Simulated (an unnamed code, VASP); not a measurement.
# Two plane-wave programs on BP

```
B P
1.0
     3.18728    0.00000    0.00000
    -1.59364    2.76027    0.00000
     0.00000    0.00000   21.32000
B P
1 1
Direct
  0.33333 0.66667 0.65275
  0.00000 0.00000 0.65231
```

Alike in both runs: task single point; functional HSE06; k mesh 6 × 6 × 1; occupations gaussian, width 0.04 eV; no spin polarisation.

```csv
,VASP,unnamed code
version,VASP 6.6.1,unnamed code
potentials or method,"VASP PAW PBE potentials, release 64 (B, P), cutoff 420 eV","scalar-relativistic, plane waves, PAW"
valence electrons in the cell,8,8
```

VASP gave:

| Quantity | Value |
| --- | --- |
| gap on the k mesh at the Fermi level (eV) | 1.33 |
| least direct gap on the mesh (eV) | 1.33 |

Which values does the unnamed code return?

gap on the k mesh at the Fermi level (eV): 1.32; least direct gap on the mesh (eV): 1.32.

The unnamed code's warnings: xc potential rough in thin density.

Run times:

|  | VASP | unnamed code |
| --- | --- | --- |
| wall time | not given | 16 s |
| run on | 1 core | 2 threads |
| processor | Intel Xeon 8259CL | Intel Xeon Platinum 8259CL (Skylake/Cascade Lake) |
| launch command | `mpirun -np 1 vasp_std > vasp.out` | `dft run input.yaml --threads 2 --pin off --max-ram 5120MiB --backend cpu --events-out ev --progress --plain --runs-dir out` |

Each time is that of a single run on a host shared with other jobs, which can slow it. A time includes anything else that the run computed. The unnamed code was a development build. These times show the scale of the cost.
